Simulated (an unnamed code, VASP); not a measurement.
NiO: VASP beside the unnamed code

```
Ni O
1.0
     0.00000    2.06217    2.06217
     2.06217    0.00000    2.06217
     2.06217    2.06217    0.00000
Ni O
1 1
Cartesian
  0.0000 0.0000 0.0000
  3.0933 3.0933 3.0933
```

Alike in both runs: task single point; functional r2SCANh; k mesh 6 × 6 × 6; occupations fermi-dirac, width 0.05 eV; collinear spin.

|  | VASP | unnamed code |
| --- | --- | --- |
| version | VASP 6.6.1 | unnamed code |
| potentials or method | VASP PAW PBE potentials, release 64 (Ni, O) | unnamed-code PAW |
| plane-wave cutoff (eV) | 520 | 500 |
| valence electrons in the cell | 16 | 24 |

The unnamed code gave:

```
gap on the k mesh at the Fermi level (eV)                     : none
net moment per atom (μB)                                      : 1.00
size of the moment on the site where the two differ most (μB) : 1.58
```

Task: Which values does VASP return?

Result: gap on the k mesh at the Fermi level (eV): none; net moment per atom (μB): 1.00; size of the moment on the site where the two differ most (μB): 1.61.

VASP's potentials were made for PBE, not for r2SCANh. Site moments also hang on the region over which each program counts them. A gap of «none» marks a metal or a gap that the smearing closes. With one functional, cell and mesh, what is left measures potentials, basis and numerics. VASP's potentials hold 16 valence electrons a cell and the unnamed code's 24, so a difference there can come from the potentials and not from the codes.

The k mesh is coarse, so the values compare programs but aren't converged. Noted on the unnamed code's run: the magnetic or orbital state may not be the lowest.

Time and hardware:

|  | VASP | unnamed code |
| --- | --- | --- |
| wall time | not given | 56 s |
| run on | 2 cores (one MPI rank each) | 2 threads |
| processor | AMD EPYC 9R45 (Zen 5) | AMD EPYC 7R13 (Zen 3) |
| GPUs | none | 1 NVIDIA H100 GPU |
| launch command | `mpirun -np 2 vasp_std > vasp.out` | not recorded |

Each time is that of a single run on a host shared with other jobs, which can slow it. A run may also have computed things that aren't shown. The unnamed code was a development build. These times show the scale of the cost.
